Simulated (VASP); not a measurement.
Crystal: BP.

```
B P
1.0
     0.00000    2.26900    2.26900
     2.26900    0.00000    2.26900
     2.26900    2.26900    0.00000
B P
1 1
Direct
  0.00000 0.00000 0.00000
  0.25000 0.25000 0.25000
```

Base run:

```yaml
Program: VASP 6.6.1
Functional: PBEsol
Potentials_or_basis: VASP PAW PBE potentials, release 64 (B, P)
Cutoff: 420 eV
k_mesh: 16 × 16 × 16
Occupations: fermi-dirac, width 0.02 eV
Spin: no spin polarisation
```

Its results: band gap on the k mesh 1.14 eV (least direct gap 3.36 eV); pressure -1.8 GPa.

**Question.** After a change of settings the same cell gave: band gap on the k mesh 1.46 eV (least direct gap 3.64 eV); pressure -0.6 GPa. Which change was it?
A. functional from PBEsol to LDA; potentials or basis from VASP PAW PBE potentials, release 64 (B, P) to VASP PAW LDA potentials, release 64 (B, P)
B. functional from PBEsol to r2SCAN; cutoff from 420 eV to 460 eV
C. functional from PBEsol to PBE

**Answer.** B.

Caveats: the PAW data sets were made with another functional, which shifts forces and pressure a little.

Run times: 4 timed runs behind this (inputs of 2 atoms) took 15 to 86 s of wall time each, on one MPI rank of Intel Xeon Platinum 8259CL (Skylake/Cascade Lake). Launch command: `mpirun -np 1 vasp_std > vasp.out`. The hosts were shared with other jobs.
